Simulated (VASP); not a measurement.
Write the native input for VASP 6.6.1 that does the following.

- Task: single point
- Functional: r2SCAN
- Potentials or basis: VASP PAW PBE potentials, release 64 (Ba_sv, Ti_sv, O)
- Cutoff: 520 eV
- k mesh: 6 × 6 × 6
- Occupations: gaussian, width 0.01 eV
- Spin: no spin polarisation
- Hubbard terms: Ti d U = 1.0 eV
- Dipole correction: no
- Further INCAR settings: ALGO = Normal; EDIFF = 1e-06; NBANDS = 28

Crystal: BaTiO3.

```xyz
5
Lattice="2.8274 1.6324 2.3184 -2.8274 1.6324 2.3184 0.0000 -3.2648 2.3184" Properties=species:S:1:pos:R:3 pbc="T T T"
Ba    0.0000    0.0000    0.0000
Ti    0.0000    0.0000    3.3698
O     0.0000    1.6033    2.3988
O    -1.3885   -0.8017    2.3988
O     1.3885   -0.8017    2.3988
```

One way to write it, as run:

POSCAR

```
BaTiO3
1.0
    2.8273666100      1.6323808700      2.3183934900
   -2.8273666100      1.6323808700      2.3183934900
    0.0000000000     -3.2647617400      2.3183934900
Ba Ti O
1 1 3
Direct
    0.0000000000      0.0000000000      0.0000000000
    0.4845000003      0.4845000003      0.4845000003
    0.5086000008      0.5086000008      0.0175000010
    0.0175000007      0.5086000000      0.5086000018
    0.5086000000      0.0175000007      0.5086000018
```

INCAR.step1

```
PREC = Accurate
ENCUT = 520
ISMEAR = 0
SIGMA = 0.01
LREAL = False
LASPH = True
NELM = 150
LMAXMIX = 4
LDAU = True
LDAUTYPE = 2
LDAUL = -1 2 -1
LDAUU = 0 1 0
LDAUJ = 0 0 0
NBANDS = 28
GGA = PE
ALGO = Normal
EDIFF = 1E-4
LWAVE = True
LCHARG = False
```

INCAR.step2

```
PREC = Accurate
ENCUT = 520
EDIFF = 1E-6
ISMEAR = 0
SIGMA = 0.01
LREAL = False
LASPH = True
NELM = 150
ALGO = Normal
ISIF = 2
LWAVE = False
LCHARG = False
LMAXMIX = 4
LDAU = True
LDAUTYPE = 2
LDAUL = -1 2 -1
LDAUU = 0 1 0
LDAUJ = 0 0 0
LDAUPRINT = 1
METAGGA = R2SCAN
LMIXTAU = True
NBANDS = 28
ISTART = 1
```

KPOINTS

```
Automatic mesh
0
Gamma
  6 6 6
```

Potentials or basis: VASP PAW PBE potentials, release 64 (Ba_sv, Ti_sv, O).

Run with:

```console
$ cat potpaw_PBE.64/Ba_sv/POTCAR potpaw_PBE.64/Ti_sv/POTCAR potpaw_PBE.64/O/POTCAR > POTCAR
$ cp INCAR.step1 INCAR
$ mpirun -np 1 vasp_std > vasp.out
$ cp INCAR.step2 INCAR
$ mpirun -np 1 vasp_std > vasp.out
```

It gave:

```
Pressure               : 4.8 GPa
Largest force          : 0.538 eV/Å
Band gap on the k mesh : 2.89 eV (least direct gap 3.30 eV)
```

Caveat: the cell stands under pressure; the PAW data sets were made with another functional, which shifts forces and pressure a little; spin-orbit coupling is left out, which moves the levels of the heavy elements.

Run time: 100 s on 1 thread of Intel(R) Xeon(R) 6975P-C (Granite Rapids), with other jobs on the host, peak memory 0.21 GiB.
